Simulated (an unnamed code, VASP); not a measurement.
## Two plane-wave programs on TaN

```
Ta N
1.0
     2.93800   -0.04407    0.00000
    -1.50717    2.56642    0.00000
     0.00000    0.00000    2.88300
Ta N
1 1
Direct
  0.33333 0.66667 0.50000
  0.00000 0.00000 0.00000
```

Change from the starting cell: strain -0.0300 x Voigt [0, 0, 0, 0, 0, 1], atoms carried along.

Alike in both runs: task single point; functional r2SCAN; k mesh 18 × 18 × 16; occupations gaussian, width 0.15 eV; no spin polarisation.

|  | VASP | unnamed code |
| --- | --- | --- |
| version | VASP 6.6.1 | unnamed code |
| potentials or method | VASP PAW PBE potentials, release 64 (Ta_pv, N) | scalar-relativistic, plane waves, PAW |
| plane-wave cutoff (eV) | 520 | 500 |
| valence electrons in the cell | 16 | 18 |

The unnamed code gave:

| Item | Value |
| --- | --- |
| gap on the k mesh at the Fermi level (eV) | none |
| pressure (GPa) | 0.0 |
| traceless stress, the component that is largest in VASP (GPa) | 7.16 |
| rms of the force components (eV/Å) | 0.023 |

What did VASP give for the same quantities?

gap on the k mesh at the Fermi level (eV): none; pressure (GPa): 1.6; traceless stress, the component that is largest in VASP (GPa): 7.16; rms of the force components (eV/Å): 0.025.

VASP's potentials were made for PBE, not for r2SCAN. Atom by atom the forces differ by 0.002 eV/Å (rms over components). A gap of «none» marks a metal or a gap that the smearing closes. VASP's potentials hold 16 valence electrons a cell and the unnamed code's 18, so a difference there can come from the potentials and not from the codes.

Neither program's run includes spin-orbit coupling.

Run times:

- unnamed code: 36 s of wall time on 1 thread of an Intel Xeon 6975P-C (Granite Rapids), started by `dft run input.yaml --threads 1 --pin off --max-ram 2560MiB --backend cpu --events-out ev --progress --plain --runs-dir out`.

Each run was timed once on a shared host, so it is rough. A time includes anything else that the run computed. The unnamed code was a development build. These times show the scale of the cost.
